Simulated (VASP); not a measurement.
A run of VASP 6.6.1 is set up as follows.

Contents of INCAR:

```
SYSTEM = B2Ru3
PREC = Accurate
ENCUT = 500
EDIFF = 1E-6
ISMEAR = 0
SIGMA = 0.1
LREAL = .False.
LASPH = .True.
NELM = 200
ALGO = Normal
ISIF = 2
LWAVE = .False.
LCHARG = .True.
ISPIN = 2
MAGMOM = 0 0 0 0 1 1 1 1 1 1
LORBIT = 11
LMAXMIX = 4
GGA = PE
LELF = .True.
LVHAR = .True.
NBANDS = 63
GGA_COMPAT = .False.
```

KPOINTS

```
regular mesh
0
Gamma
  4 4 4
  0 0 0
```

The input POSCAR:

```
B2Ru3
1.0
    5.0979022453      0.0000000000      0.0000000000
    0.0000000000      5.0979022453      0.0000000000
    0.0000000000      0.0000000000      5.0979022453
B Ru
4 6
Direct
    0.2500000000      0.2500000000      0.2500000000
    0.2500000000      0.7500000000      0.7500000000
    0.7500000000      0.7500000000      0.2500000000
    0.7500000000      0.2500000000      0.7500000000
    0.0000000000      0.5000000000      0.5000000000
    0.0000000000      0.5000000000      0.0000000000
    0.5000000000      0.0000000000      0.5000000000
    0.0000000000      0.0000000000      0.5000000000
    0.5000000000      0.0000000000      0.0000000000
    0.5000000000      0.5000000000      0.0000000000
```

Potentials or basis: VASP PAW PBE potentials, release 64 (B, Ru_pv).

Launch:

```console
$ cat potpaw_PBE.64/B/POTCAR potpaw_PBE.64/Ru_pv/POTCAR > POTCAR
$ mpirun -np 1 vasp_std > vasp.out
```

Q: What does it give for the pressure?

A: 0.0 GPa.

Q: What does it give for the net moment?

A: 0.00 μB per cell.

Q: Predict the band gap on the k mesh.

A: Zero (filled and empty bands overlap).

Time and hardware: the PBE single point behind this (10 atoms in its input) took 3.3 min on one MPI rank of virtual AMD Turin. The host was shared with other jobs, which can slow a run.
